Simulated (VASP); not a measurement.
# H4C in VASP: single point with PBEsol+D3(BJ)

Aim: the single point of H4C with PBEsol+D3(BJ).

All numbers are computed with VASP 6.6.1; they aren't measurements. Logs are shortened: lines on timing, memory, paths and dates and some standing lists are left out, and cuts for length are marked.

## 1. The cell of the first run

The cell holds a slab with vacuum, 5 atoms: a = 5.235 Å, b = 5.235 Å, c = 29.784 Å, α = 90.00°, β = 90.00°, γ = 109.47°.

## 2. Single point, PBEsol+D3(BJ)

INCAR reads:

```
PREC = Accurate
ENCUT = 520
EDIFF = 1E-6
ISMEAR = 0
SIGMA = 0.1
LREAL = F
LASPH = T
NELM = 120
ALGO = Normal
ISIF = 2
LWAVE = F
LCHARG = F
LDIPOL = T
IDIPOL = 3
DIPOL = 0.5 0.5 0.651
GGA = PS
IVDW = 12
NBANDS = 12
GGA_COMPAT = F
NELMDL = -8
```

KPOINTS reads:

```
Automatic mesh
0
Gamma
  5 5 1
```

POSCAR reads:

```
H4C
1.0
    5.2351235700      0.0000000000      0.0000000000
   -1.7450411900      4.9357218300      0.0000000000
    0.0000000000      0.0000000000     29.7841605037
H C
4 1
Direct
    0.0000325762      0.0004137751      0.6142861100
    0.1962238840      0.1357870059      0.6634059864
    0.8369012020      0.0702665040      0.6634175414
    0.9667224920      0.7930794882      0.6632872279
   -0.0000224720     -0.0001057819      0.6511766120
```

Potentials or basis: VASP PAW PBE potentials, release 64 (H, C).

On the command line:

```sh
> cat potpaw_PBE.64/H/POTCAR potpaw_PBE.64/C/POTCAR > POTCAR
> mpirun -np 1 vasp_std > vasp.out
```

OUTCAR:

```text
PREC = Accurate
   ENCUT = 520
   EDIFF = 1E-6
   ISMEAR = 0
   LREAL = F
   LASPH = T
   NELM = 120
   ISIF = 2
   GGA = PS
   IVDW = 12
   NELMDL = -8
 IVDW          = 12

 ion  position               nearest neighbor table
   1  0.000  0.000  0.614-   5 1.10
   2  0.196  0.136  0.663-   5 1.10
   3  0.837  0.070  0.663-   5 1.10
   4  0.967  0.793  0.663-   5 1.10
   5  1.000  1.000  0.651-   4 1.10   2 1.10   3 1.10   1 1.10

  LATTYP: Found a base centered orthorhombic cell.
 ALAT       =     6.0450000002
 B/A-ratio  =     1.4142135629
 C/A-ratio  =     4.9270736977

  Lattice vectors:

 A1 = (   5.2351235700,   0.0000000000,   0.0000000000)
 A2 = (  -1.7450411900,   4.9357218300,   0.0000000000)
 A3 = (   0.0000000000,   0.0000000000,  29.7841605037)

Analysis of symmetry for initial positions (statically):
=====================================================================
 Subroutine PRICEL returns:
 Original cell was already a primitive cell.

 Routine SETGRP: Setting up the symmetry group for a
 base centered orthorhombic supercell.

 Subroutine GETGRP returns: Found  1 space group operations
 (whereof  1 operations were pure point group operations)
 out of a pool of  8 trial point group operations.

The static configuration has the point symmetry C_1 .

Analysis of symmetry for dynamics (positions and initial velocities):
=====================================================================
 Subroutine PRICEL returns:
 Original cell was already a primitive cell.

 Routine SETGRP: Setting up the symmetry group for a
 base centered orthorhombic supercell.

 Subroutine GETGRP returns: Found  1 space group operations
 (whereof  1 operations were pure point group operations)
 out of a pool of  8 trial point group operations.

The dynamic configuration has the point symmetry C_1 .

 Subroutine INISYM returns: Found  1 space group operations
 (whereof  1 operations are pure point group operations),
 and found     1 'primitive' translations

----------------------------------------------------------------------------------------

                                     Primitive cell

  volume of cell :     769.5963

  direct lattice vectors                    reciprocal lattice vectors
     5.235123570  0.000000000  0.000000000     0.191017459  0.067534870  0.000000000
[... 99 lines left out ...]
     AMIX     =   0.40;   BMIX     =  1.00
     AMIX_MAG =   1.60;   BMIX_MAG =  1.00
  volume/ion in A,a.u.               =     153.92      1038.70
  Fermi-wavevector in a.u.,A,eV,Ry     =   0.357287  0.675174  1.736838  0.127654
  Thomas-Fermi vector in A             =   1.274566
   LORBIT       =      0    0 simple, 1 ext, 2 COOP (PROOUT), +10 PAW based schemes
   GGA     = PS    functional components
   LHFCALC =     F    Hartree Fock is set to
   AEXX    =    0.0000 exact exchange contribution
   IVDW    =    12    specifies the selected vdW correction
   LEPSILON=     F    determine dielectric tensor
   LRPA    =     F    only Hartree local field effects (RPA)
 non-spin polarized calculation
 Gauss-broadening in eV      SIGMA  =   0.10
  energy-cutoff  :      520.00
  volume of cell :      769.60
 maximum number of plane-waves:     20783
   NGX = 19   NGY = 19   NGZ =111

 dipolmoment           0.000000      0.000000     -0.001601 electrons x Angstroem

 number of electron       8.0000000 magnetization

 dipolmoment           0.000000      0.000000      0.003043 electrons x Angstroem

 Free energy of the ion-electron system (eV)
  ---------------------------------------------------
  ext. energy  EPLUGINS =         0.00000000
  ---------------------------------------------------
  free energy    TOTEN  =       -23.94830432 eV

  energy without entropy =      -23.94830432  energy(sigma->0) =      -23.94830432

 E-fermi :  -8.6140     XC(G=0):  -0.7123

 val. band max:       -9.1002880833   @ k =   0.0000   0.0000   0.0000
 cond. band min:      -0.9872500169   @ k =   0.0000   0.0000   0.0000
 fundamental gap:      8.1130380664
 Fermi energy:        -8.6140135324

 k-point     1 :       0.0000    0.0000    0.0000
  band No.  band energies     occupation
      1     -16.7451      2.00000
      2      -9.1642      2.00000
      3      -9.1288      2.00000
      4      -9.1003      2.00000
      5      -0.9873      0.00000
      6       0.0297      0.00000
      7       0.1700      0.00000
      8       0.5061      0.00000
      9       0.5831      0.00000
     10       1.2613      0.00000
     11       1.3607      0.00000
     12       2.1976      0.00000
[... 166 lines left out ...]
 k-point    13 :      -0.4000    0.4000    0.0000
  band No.  band energies     occupation
      1     -16.7235      2.00000
      2      -9.2370      2.00000
      3      -9.1811      2.00000
      4      -9.1361      2.00000
      5       0.4008      0.00000
      6       1.1821      0.00000
      7       1.4814      0.00000
      8       1.6231      0.00000
      9       1.7783      0.00000
     10       1.9090      0.00000
     11       2.2764      0.00000
     12       2.4875      0.00000

------------------------ aborting loop because EDIFF is reached ----------------------------------------

 vacuum level on the upper side and lower side of the slab       (xc-potential included)         0.005        -0.016

 Edisp (eV)   -0.02232

 E8    (eV) :    -0.0086

  FORCE on cell =-STRESS in cart. coord.  units (eV):
  Direction    XX          YY          ZZ          XY          YZ          ZX
  --------------------------------------------------------------------------------------
  -------------------------------------------------------------------------------------
  Total      -0.11812    -0.11697    -0.04614     0.00480    -0.00044     0.00068
  in kB      -0.24590    -0.24350    -0.09606     0.00998    -0.00092     0.00142
  external pressure =       -0.20 kB  Pullay stress =        0.00 kB

 VOLUME and BASIS-vectors are now :
 -----------------------------------------------------------------------------
  energy-cutoff  :      520.00
  volume of cell :      769.60
      direct lattice vectors                 reciprocal lattice vectors
     5.235123570  0.000000000  0.000000000     0.191017459  0.067534870  0.000000000
    -1.745041190  4.935721830  0.000000000     0.000000000  0.202604611  0.000000000
     0.000000000  0.000000000 29.784160504     0.000000000  0.000000000  0.033574893

 POSITION                                       TOTAL-FORCE (eV/Angst)
 -----------------------------------------------------------------------------------
     -0.00055      0.00204     18.29600        -0.000312      0.000229      0.001024
      0.79030      0.67021     19.75899        -0.003218     -0.001430      0.014312
      4.25866      0.34682     19.75933         0.003079     -0.002442      0.013351
      3.67696      3.91442     19.75545         0.001033      0.003455      0.013490
      3.49015      4.93520     19.39475        -0.000583      0.000188     -0.042177
 -----------------------------------------------------------------------------------
    total drift:                               -0.000053      0.000109      0.000505

  FREE ENERGIE OF THE ION-ELECTRON SYSTEM (eV)
  ---------------------------------------------------
  free  energy   TOTEN  =       -23.9706277978 eV

  energy  without entropy=      -23.9706277978  energy(sigma->0) =      -23.97062780

 vacuum level on the upper side and lower side of the slab         0.173         0.152
```

Run time: 2.5 min. Hardware: 1 thread of Intel Xeon 8481C, shared host; peak memory 0.75 GiB.

Results:

```yaml
Free_energy: -23.9706 eV
Largest_force: 0.042 eV/Å
Band_gap_on_the_k_mesh: 8.11 eV
Dispersion_energy_per_atom: -0.004 eV
```

Forces on the atoms (eV/Å):
```
H    0.000  0.000  0.001
H   -0.003 -0.001  0.014
H    0.003 -0.002  0.013
H    0.001  0.003  0.013
C   -0.001  0.000 -0.042
```

Caveat: the PAW data sets were made with another functional, which shifts forces and pressure a little.
